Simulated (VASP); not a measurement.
Input of a VASP 6.6.1 run:

The input INCAR:

```
SYSTEM = C
PREC = Accurate ; ENCUT = 600
EDIFF = 1E-6 ; ISMEAR = 0
SIGMA = 0.01 ; LREAL = .FALSE.
LASPH = .TRUE. ; NELM = 120
ALGO = Normal ; ISIF = 2
LWAVE = .FALSE. ; LCHARG = .FALSE.
GGA = PE ; NBANDS = 11
GGA_COMPAT = .FALSE.
```

File KPOINTS:

```
Automatic mesh
0
G
  9 9 9
  0 0 0
```

POSCAR

```
C
1.0
    0.0000000000      1.7790905592      1.7790905592
    1.7790905592      0.0000000000      1.7790905592
    1.7790905592      1.7790905592      0.0000000000
C
2
Direct
    0.5000000000      0.5000000000      0.5000000000
    0.7500000000      0.7500000000      0.7500000000
```

Potentials or basis: VASP PAW PBE potentials, release 64 (C).

Run with:

```sh
$ cat potpaw_PBE.64/C/POTCAR > POTCAR
$ mpirun -np 1 vasp_std > vasp.out
```

Question: Predict the band gap on the k mesh.

Answer: 4.17 eV (least direct gap 5.61 eV).

Question: Predict the pressure.

Answer: 5.0 GPa.

Caveat: the cell stands under pressure; an odd mesh through Γ misses points on the zone boundary, where band edges can lie.

Time and hardware: the PBE single point behind this (2 atoms in its input) needed 4.3 s on one MPI rank of AMD EPYC 7R43 (Zen 3). The host was shared, so the time is rough.
